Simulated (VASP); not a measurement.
Set up this calculation in VASP 6.6.1, as the native input.

```yaml
Task: single point
Functional: PBE
Potentials_or_basis: VASP PAW PBE potentials, release 64 (Co, Si, As)
Cutoff: 520 eV
k_mesh: 2 × 2 × 2
Occupations: methfessel-paxton, width 0.1 eV
Spin: no spin polarisation
Dipole_correction: no
Further_INCAR_settings: LREAL = Auto; ALGO = Normal; EDIFF = 1e-06; NBANDS = 118
```

The structure of Co10Si24As (a cell with a defect) lies in POSCAR:

```
Co10Si24As
1.0
    0.0000000000      5.3602887400      5.3602887400
    5.3602887400      0.0000000000      5.3602887400
    8.0404331100      8.0404331100      0.0000000000
Co Si As
10 24 1
Direct
   -0.0043343100      0.0037386700      0.0005548700
   -0.0037685100      0.0042288300      0.3324738000
    0.0085800200      0.4999825800      0.0023152700
    0.0013894700      0.4955432800      0.3397482600
   -0.0027614300      0.5396109700      0.6736007300
    0.5043786300     -0.0013527000     -0.0068822800
    0.5000615700     -0.0087662200      0.3306370700
    0.4602559200      0.0028091100      0.6593949300
    0.5026917500      0.5009797200      0.0010962500
    0.4989574700      0.4971714600      0.3318483100
    0.3780681000      0.3680774100      0.2464671900
    0.1253248600      0.1272920300      0.0824528800
    0.3573392400      0.3679946900      0.5779025200
    0.1255958700      0.1277049200      0.4143808100
    0.3666714300      0.3675182400      0.9360381300
    0.0990739200      0.1522386600      0.7557395800
    0.3688187700      0.8751201400      0.2419204400
    0.1247060600      0.6312193100      0.0910091500
    0.3257945500      0.8939853700      0.5803639700
    0.1256622500      0.6356067400      0.4173649500
    0.3643053600      0.8741916300      0.9156191600
    0.1064252900      0.6738139000      0.7525918400
    0.8741677100      0.3746010200      0.2485522200
    0.6252851300      0.1257891200      0.0844041900
    0.9306441200      0.3638321000      0.5823255200
    0.6203136400      0.1259740100      0.4129234900
    0.8739193800      0.3795985000      0.9200641700
    0.6354986500      0.0698740700      0.7504951900
    0.8727306000      0.8745049600      0.2505652200
    0.6317363100      0.6219682100      0.0864570000
    0.8476419300      0.9008273200      0.5773361300
    0.6324169800      0.6331895100      0.3969242200
    0.8722712400      0.8744310800      0.9184712800
    0.6319387900      0.6426536600      0.7550220700
   -0.4453596000      0.4457656600      0.6663496100
```

The input as run:

INCAR

```
SYSTEM = Co10Si24As
  PREC = Accurate
  ENCUT = 520
  EDIFF = 1E-6
  ISMEAR = 1
  SIGMA = 0.1
  LREAL = Auto
  LASPH = .TRUE.
  NELM = 120
  ALGO = Normal
  ISIF = 2
  LWAVE = .FALSE.
  LCHARG = .FALSE.
  GGA = PE
  NBANDS = 118
  GGA_COMPAT = .FALSE.
```

KPOINTS

```
Automatic mesh
0
G
  2 2 2
  0 0 0
```

Potentials or basis: VASP PAW PBE potentials, release 64 (Co, Si, As).

Command:

```bash
$ cat potpaw_PBE.64/Co/POTCAR potpaw_PBE.64/Si/POTCAR potpaw_PBE.64/As/POTCAR > POTCAR
$ mpirun -np 1 vasp_std > vasp.out
```

Results of the run:

| Quantity | Value |
| --- | --- |
| Pressure | 3.9 GPa |
| Largest force | 0.801 eV/Å |
| Band gap on the k mesh | zero (an odd number of electrons rules out a gap without spin polarisation) |

Caveat: the k points lie up to 0.51 Å⁻¹ apart, too coarse for converged energies and pressures of a metal; the run has no spin polarisation.

Wall time 52 min on 1 thread of Intel Xeon 8259CL, with other jobs on the host, peak memory 0.76 GiB.
